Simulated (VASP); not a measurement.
# MgSe (F-43m) in VASP: further runs

MgSe is run at these levels: PBEsol; tasks: single point.

Program: VASP 6.6.1. These are calculated values, not measurements. Logs are shortened: lines on timing, memory, paths and dates and some standing lists are left out, and cuts for length are marked.

**1. The cell of the first run**

Symmetry: F-43m, No. 216, cubic system. Conventional cell: a = 5.950 Å, b = 5.950 Å, c = 5.950 Å, α = 90.00°, β = 90.00°, γ = 90.00°. Mg (site symmetry -43m) has 4 Se at 2.58 Å within 3.4 Å. Within 3.4 Å of Se (site symmetry -43m) lie 4 Mg at 2.58 Å.

**2. Single point, PBEsol**

The input, INCAR:

```
ALGO = Normal
EDIFF = 1E-6
ENCUT = 600
GGA = PS
GGA_COMPAT = False
ISIF = 2
ISMEAR = 0
LASPH = True
LCHARG = False
LREAL = False
LWAVE = False
NBANDS = 11
NELM = 120
PREC = Accurate
SIGMA = 0.02
```

The input, KPOINTS:

```
k-points
0
Gamma
  8 8 8
```

The input, POSCAR:

```
MgSe
1.0
    0.0000000000      2.9750000000      2.9750000000
    2.9750000000      0.0000000000      2.9750000000
    2.9750000000      2.9750000000      0.0000000000
Mg Se
1 1
Direct
    0.0000000000      0.0000000000      0.0000000000
    0.2500000000      0.2500000000      0.2500000000
```

Potentials or basis: VASP PAW PBE potentials, release 64 (Mg, Se).

On the command line:

```sh
$ cat potpaw_PBE.64/Mg/POTCAR potpaw_PBE.64/Se/POTCAR > POTCAR
$ mpirun -np 1 vasp_std > vasp.out
```

OUTCAR:

```text
EDIFF = 1E-6
   ENCUT = 600
   GGA = PS
   ISIF = 2
   ISMEAR = 0
   LASPH = True
   LREAL = False
   NELM = 120
   PREC = Accurate

 ion  position               nearest neighbor table
   1  0.000  0.000  0.000-   2 2.58   2 2.58   2 2.58   2 2.58
   2  0.250  0.250  0.250-   1 2.58   1 2.58   1 2.58   1 2.58

  LATTYP: Found a face centered cubic cell.
 ALAT       =     5.9500000000

  Lattice vectors:

 A1 = (   0.0000000000,   2.9750000000,   2.9750000000)
 A2 = (   2.9750000000,   0.0000000000,   2.9750000000)
 A3 = (   2.9750000000,   2.9750000000,   0.0000000000)

Analysis of symmetry for initial positions (statically):
=====================================================================
 Subroutine PRICEL returns:
 Original cell was already a primitive cell.

 Routine SETGRP: Setting up the symmetry group for a
 face centered cubic supercell.

 Subroutine GETGRP returns: Found 24 space group operations
 (whereof 24 operations were pure point group operations)
 out of a pool of 48 trial point group operations.

The static configuration has the point symmetry T_d .

Analysis of symmetry for dynamics (positions and initial velocities):
=====================================================================
 Subroutine PRICEL returns:
 Original cell was already a primitive cell.

 Routine SETGRP: Setting up the symmetry group for a
 face centered cubic supercell.

 Subroutine GETGRP returns: Found 24 space group operations
 (whereof 24 operations were pure point group operations)
 out of a pool of 48 trial point group operations.

The dynamic configuration has the point symmetry T_d .

 Subroutine INISYM returns: Found 24 space group operations
 (whereof 24 operations are pure point group operations),
 and found     1 'primitive' translations

----------------------------------------------------------------------------------------

                                     Primitive cell

  volume of cell :      52.6612

  direct lattice vectors                    reciprocal lattice vectors
     0.000000000  2.975000000  2.975000000    -0.168067227  0.168067227  0.168067227
     2.975000000  0.000000000  2.975000000     0.168067227 -0.168067227  0.168067227
     2.975000000  2.975000000  0.000000000     0.168067227  0.168067227 -0.168067227

  length of vectors
     4.207285348  4.207285348  4.207285348     0.291100976  0.291100976  0.291100976

  position of ions in fractional coordinates (direct lattice)
     0.000000000  0.000000000  0.000000000
     0.250000000  0.250000000  0.250000000

  ion indices of the primitive-cell ions
   primitive index   ion index
                 1           1
                 2           2

----------------------------------------------------------------------------------------

 KPOINTS: k-points

Automatic generation of k-mesh.
 Grid dimensions read from file:
 generate k-points for:    8    8    8

 Generating k-lattice:

  Cartesian coordinates                     Fractional coordinates (reciprocal lattice)
    -0.021008403  0.021008403  0.021008403     0.125000000  0.000000000  0.000000000
     0.021008403 -0.021008403  0.021008403     0.000000000  0.125000000  0.000000000
     0.021008403  0.021008403 -0.021008403     0.000000000  0.000000000  0.125000000

  Length of vectors
     0.036387622  0.036387622  0.036387622

  Shift w.r.t. Gamma in fractional coordinates (k-lattice)
     0.000000000  0.000000000  0.000000000

 Subroutine IBZKPT returns following result:
 ===========================================

 Found     29 irreducible k-points:

 Following reciprocal coordinates:
            Coordinates               Weight
  0.000000  0.000000  0.000000      1.000000
  0.125000  0.000000  0.000000      8.000000
  0.250000  0.000000  0.000000      8.000000
  0.375000  0.000000  0.000000      8.000000
  0.500000  0.000000  0.000000      4.000000
  0.125000  0.125000  0.000000      6.000000
[... 16 lines left out ...]
  0.500000  0.250000  0.125000     48.000000
 -0.375000  0.250000  0.125000     24.000000
 [... further k-points ...]
   k-points           NKPTS =     29   k-points in BZ     NKDIM =     29   number of bands    NBANDS=     11
   number of dos      NEDOS =    301   number of ions     NIONS =      2
   total plane-waves  NPLWV =  46656
   dimension x,y,z NGX =    36 NGY =   36 NGZ =   36
   dimension x,y,z NGXF=    72 NGYF=   72 NGZF=   72
   ions per type =               1   1
   NGX,Y,Z   is equivalent  to a cutoff of  14.22, 14.22, 14.22 a.u.
   NGXF,Y,Z  is equivalent  to a cutoff of  28.45, 28.45, 28.45 a.u.
 SYSTEM =  unknown system
   PREC   = accura    normal or accurate (medium, high low for compatibility)
   ISTART =      0    job   : 0-new  1-cont  2-samecut
   ICHARG =      2    charge: 1-file 2-atom 10-const
   ISPIN  =      1    spin polarized calculation?
   LNONCOLLINEAR =      F non collinear calculations
   LSORBIT =      F    spin-orbit coupling
   LASPH  =      T    aspherical Exc in radial PAW
   ENCUT  =  600.0 eV  44.10 Ry    6.64 a.u.   8.40  8.40  8.40*2*pi/ulx,y,z
   NELM   =    120;   NELMIN=  2; NELMDL= -5     # of ELM steps
   EDIFF  = 0.1E-05   stopping-criterion for ELM
   LREAL  =      F    real-space projection
   EDIFFG = 0.1E-04   stopping-criterion for IOM
   NSW    =      0    number of steps for IOM
   IBRION =     -1    ionic relax: 0-MD 1-quasi-New 2-CG
   NFREE  =      0    steps in history (QN), initial steepest desc. (CG)
   ISIF   =      2    stress and relaxation
   ISYM   =      2    0-nonsym 1-usesym 2-fastsym
   POTIM  = 0.5000    time-step for ionic-motion
   TEBEG  =    0.0;   TEEND  =   0.0 temperature during run
   PSTRESS=    0.0 pullay stress
   NELECT =       8.0000    total number of electrons
   NUPDOWN=      -1.0000    fix difference up-down
   EMIN   =  10.00;   EMAX   =-10.00  energy-range for DOS
   EFERMI =   0.00;   METHOD = LEGACY
   ISMEAR =     0;   SIGMA  =   0.02  broadening in eV -4-tet -1-fermi 0-gaus
   EFERMI_NEDOS =   21; number of points for ismear=-14 and -15
   IALGO  =     38    algorithm
   IMIX   =      4    mixing-type and parameters
     AMIX     =   0.40;   BMIX     =  1.00
     AMIX_MAG =   1.60;   BMIX_MAG =  1.00
  volume/ion in A,a.u.               =      26.33       177.69
  Fermi-wavevector in a.u.,A,eV,Ry     =   0.873523  1.650720 10.381831  0.763043
  Thomas-Fermi vector in A             =   1.992926
   LORBIT       =      0    0 simple, 1 ext, 2 COOP (PROOUT), +10 PAW based schemes
   GGA     = PS    functional components
   LHFCALC =     F    Hartree Fock is set to
   AEXX    =    0.0000 exact exchange contribution
   IVDW    =     0    specifies the selected vdW correction
   LEPSILON=     F    determine dielectric tensor
   LRPA    =     F    only Hartree local field effects (RPA)
 non-spin polarized calculation
 Gauss-broadening in eV      SIGMA  =   0.02
  energy-cutoff  :      600.00
  volume of cell :       52.66
 maximum number of plane-waves:      1807
 NGX is ok and might be reduce to    36
   NGX = 17   NGY = 17   NGZ = 17

 number of electron       8.0000000 magnetization

 Free energy of the ion-electron system (eV)
  ---------------------------------------------------
  ext. energy  EPLUGINS =         0.00000000
  ---------------------------------------------------
  free energy    TOTEN  =        -8.00571627 eV

  energy without entropy =       -8.00571627  energy(sigma->0) =       -8.00571627

 E-fermi :   0.6699     XC(G=0):  -8.3482

 val. band max:        0.5712229575   @ k =   0.0000   0.0000   0.0000
 cond. band min:       3.0657918717   @ k =   0.0000   0.0000   0.0000
 fundamental gap:      2.4945689142
 Fermi energy:         0.6698953031

 k-point     1 :       0.0000    0.0000    0.0000
  band No.  band energies     occupation
      1     -11.0479      2.00000
      2       0.5712      2.00000
      3       0.5712      2.00000
      4       0.5712      2.00000
      5       3.0658      0.00000
      6       7.6239      0.00000
      7       7.6239      0.00000
      8       7.6239      0.00000
      9      10.8138      0.00000
     10      10.8138      0.00000
     11      12.0975      0.00000

 k-point     2 :       0.1250    0.0000    0.0000
  band No.  band energies     occupation
      1     -10.9749      2.00000
      2      -0.2207      2.00000
      3       0.5105      2.00000
      4       0.5105      2.00000
      5       3.8217      0.00000
      6       7.4496      0.00000
      7       7.7985      0.00000
      8       7.7985      0.00000
      9      10.2526      0.00000
     10      10.2526      0.00000
     11      12.0779      0.00000

 k-point     3 :       0.2500    0.0000    0.0000
  band No.  band energies     occupation
      1     -10.7875      2.00000
      2      -1.4301      2.00000
      3       0.3745      2.00000
      4       0.3745      2.00000
      5       4.6328      0.00000
      6       7.6381      0.00000
      7       7.8766      0.00000
      8       7.8766      0.00000
      9      10.2279      0.00000
     10      10.2279      0.00000
     11      11.2712      0.00000

 k-point     4 :       0.3750    0.0000    0.0000
  band No.  band energies     occupation
      1     -10.5811      2.00000
      2      -2.3332      2.00000
      3       0.2512      2.00000
      4       0.2512      2.00000
      5       4.7387      0.00000
      6       7.5774      0.00000
      7       7.5774      0.00000
      8       8.3440      0.00000
      9      11.2957      0.00000
     10      11.4744      0.00000
     11      11.4744      0.00000
[... 239 lines left out ...]
 k-point    22 :       0.3750    0.2500    0.1250
  band No.  band energies     occupation
      1     -10.6430      2.00000
      2      -1.6457      2.00000
      3      -0.3503      2.00000
      4       0.1481      2.00000
      5       5.5546      0.00000
      6       6.5785      0.00000
      7       7.4301      0.00000
      8       8.9083      0.00000
      9       9.5591      0.00000
     10      12.1103      0.00000
     11      13.6982      0.00000

 k-point    23 :       0.5000    0.2500    0.1250
  band No.  band energies     occupation
      1     -10.4724      2.00000
      2      -2.1305      2.00000
      3      -0.7218      2.00000
      4      -0.0421      2.00000
      5       5.8369      0.00000
      6       6.5221      0.00000
      7       7.7264      0.00000
      8       8.8595      0.00000
      9      10.5997      0.00000
     10      12.6762      0.00000
     11      13.6236      0.00000

 k-point    24 :      -0.3750    0.2500    0.1250
  band No.  band energies     occupation
      1     -10.3975      2.00000
      2      -2.3347      2.00000
      3      -0.8342      2.00000
      4      -0.1421      2.00000
      5       5.9014      0.00000
      6       6.2813      0.00000
      7       8.5836      0.00000
      8       8.8120      0.00000
      9      10.7379      0.00000
     10      12.3565      0.00000
     11      13.9203      0.00000

 [... further k-points ...]

------------------------ aborting loop because EDIFF is reached ----------------------------------------

  FORCE on cell =-STRESS in cart. coord.  units (eV):
  Direction    XX          YY          ZZ          XY          YZ          ZX
  --------------------------------------------------------------------------------------
  -------------------------------------------------------------------------------------
  Total       -0.1022296     -0.1022296     -0.1022296     -0.0000000      0.0000000      0.0000000
  in kB       -3.1102567     -3.1102567     -3.1102567     -0.0000000      0.0000000      0.0000000
  external PRESSURE =      -3.1102567 kB  Pullay stress =       0.0000000 kB

 VOLUME and BASIS-vectors are now :
 -----------------------------------------------------------------------------
  energy-cutoff  :      600.00
  volume of cell :       52.66
      direct lattice vectors                 reciprocal lattice vectors
     0.000000000  2.975000000  2.975000000    -0.168067227  0.168067227  0.168067227
     2.975000000  0.000000000  2.975000000     0.168067227 -0.168067227  0.168067227
     2.975000000  2.975000000  0.000000000     0.168067227  0.168067227 -0.168067227

 POSITION                                       TOTAL-FORCE (eV/Angst)
 -----------------------------------------------------------------------------------
      0.00000      0.00000      0.00000        -0.000000     -0.000000     -0.000000
      1.48750      1.48750      1.48750         0.000000      0.000000      0.000000
 -----------------------------------------------------------------------------------
    total drift:                                0.000000      0.000000      0.000000

  FREE ENERGIE OF THE ION-ELECTRON SYSTEM (eV)
  ---------------------------------------------------
  free  energy   TOTEN  =        -8.0057162680 eV

  energy  without entropy=       -8.0057162680  energy(sigma->0) =       -8.00571627
```

Run time: 29 s. Hardware: 1 thread of AMD EPYC 7R43 (Zen 3), shared host; peak memory 0.18 GiB.

Results:

| Quantity | Value |
| --- | --- |
| Free energy | -8.0057 eV |
| Pressure | -0.3 GPa |
| Band gap on the k mesh | 2.49 eV |

Caveat: the PAW data sets were made with another functional, which shifts forces and pressure a little.

(Continued in part 2 of 2.)
